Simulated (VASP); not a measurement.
## AgH12O6F: single point with PBE+D3(BJ)

System: AgH12O6F.

```
CELL_PARAMETERS angstrom
6.26922 0.00000 0.00000
0.00000 6.26922 0.00000
0.00000 0.00000 6.26922
ATOMIC_POSITIONS crystal
O 0.51136 0.33999 0.31085
O 0.36395 0.20522 0.72671
O 0.32770 0.72526 0.29685
O 0.99039 0.18760 0.33794
O 0.04492 0.00461 0.84972
O 0.71487 0.76419 0.57564
H 0.65649 0.36625 0.37936
H 0.54937 0.31873 0.16747
H 0.31165 0.06977 0.79039
H 0.38640 0.18216 0.56883
H 0.24695 0.70623 0.43133
H 0.44221 0.61408 0.28953
H 0.12744 0.22720 0.34266
H 0.94607 0.22712 0.20168
H 0.00423 0.89011 0.94959
H 0.92658 0.00323 0.75206
H 0.60618 0.79811 0.68961
H 0.63783 0.77420 0.44479
Ag 0.09634 0.39254 0.91188
F 0.77373 0.45463 0.04830
```

```
Program             : VASP 6.6.1
Task                : single point
Functional          : PBE
Dispersion          : D3(BJ)
Potentials or basis : VASP PAW PBE potentials, release 64 (O, H, Ag, F)
Cutoff              : 520 eV
k mesh              : 1 × 1 × 1
Occupations         : fermi-dirac, width 0.02 eV
Spin                : no spin polarisation
```

```yaml
Pressure: 0.7 GPa
Largest_force: 5.113 eV/Å
Dispersion_energy_per_atom: -0.040 eV
```

Forces on the atoms (eV/Å):
```
O    0.571  0.236  3.413
O    0.596 -0.190 -0.618
O   -0.019  0.381  0.236
O   -3.761 -2.150  2.245
O   -0.197 -1.218  1.292
O   -0.178  0.340  2.412
H   -1.468 -0.377 -0.771
H    0.936 -0.145 -2.141
H   -0.097  0.546 -0.694
H   -0.093  0.430  1.186
H    0.529 -0.178 -0.829
H   -1.101 -0.194  0.284
H    4.916  1.342  0.416
H   -1.319  0.805 -2.231
H    0.302  0.201  0.098
H   -0.511 -0.061 -1.090
H    1.030 -0.544 -1.212
H   -0.668  0.376 -0.912
Ag  -0.628  0.363 -0.366
F    1.160  0.038 -0.716
```

Stress tensor (GPa, compression positive):
```
 1.20  1.45  1.56
 1.45 -0.08 -1.46
 1.56 -1.46  0.88
```

Levels at points of the mesh, in eV from the Fermi level:
```tsv
k point	band 31	band 32	band 33	band 34	band 35	band 36
(0.00, 0.00, 0.00)	-0.93	-0.78	-0.51	2.26	5.33	5.87
```

It took 56 s on 1 thread of Intel Xeon 8481C, with other jobs on the host, peak memory 0.31 GiB.

Caveat: the k points lie up to 1.00 Å⁻¹ apart, too coarse for converged energies, forces and pressures; the atoms stand as in a frame of molecular dynamics.
